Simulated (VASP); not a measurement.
A run of VASP 6.6.1:

The input INCAR:

```
PREC     = Accurate       # precision mode
ENCUT    = 500            # plane-wave cutoff, eV
EDIFF    = 1E-6           # SCF threshold, eV
ISMEAR   = 0              # smearing method
SIGMA    = 0.1            # smearing width, eV
LREAL    = False          # projectors in reciprocal space
LASPH    = True           # aspherical terms in the spheres
NELM     = 200            # most SCF steps
ALGO     = Normal         # electronic algorithm
ISIF     = 2              # what is computed and relaxed
LWAVE    = False          # write WAVECAR
LCHARG   = True           # write CHGCAR
ISPIN    = 2              # spin polarisation
MAGMOM   = 1 1 0 0 0 0 0 0 1 1 # initial moments
LORBIT   = 11             # projections on sites
LMAXMIX  = 4              # l up to which the mixer works
GGA      = PE             # functional
LELF     = True           # ELF
LVHAR    = True         
NBANDS   = 55             # bands
GGA_COMPAT= False
```

File KPOINTS:

```
regular mesh
0
Gamma
  3 3 3
```

File POSCAR:

```
ZrTe3Pd
1.0
    3.5568060159      2.0535229108      6.2833209993
   -3.5568060159      2.0535229108      6.2833209993
    0.0000000000     -4.1070458215      6.2833209993
Zr Te Pd
2 6 2
Direct
    0.3336524830      0.3336524830      0.3336524830
    0.6663475170      0.6663475170      0.6663475170
    0.7595227628      0.4188527612      0.0816400175
    0.4188527612      0.0816400175      0.7595227628
    0.0816400175      0.7595227628      0.4188527612
    0.2404772372      0.5811472388      0.9183599825
    0.5811472388      0.9183599825      0.2404772372
    0.9183599825      0.2404772372      0.5811472388
    0.1654995223      0.1654995223      0.1654995223
    0.8345004777      0.8345004777      0.8345004777
```

Potentials or basis: VASP PAW PBE potentials, release 64 (Zr_sv, Te, Pd).

Command:

```console
$ cat potpaw_PBE.64/Zr_sv/POTCAR potpaw_PBE.64/Te/POTCAR potpaw_PBE.64/Pd/POTCAR > POTCAR
$ mpirun -np 1 vasp_std > vasp.out
```

Hardware: 1 thread of Oxide Virtual Turin-like Processor (shared host).

Question: Estimate the wall time of this run.

Answer: Wall time 5.7 min on 1 thread of Oxide Virtual Turin-like Processor (shared host), peak memory 0.57 GiB. Counts: scf iterations 16, k points 6.
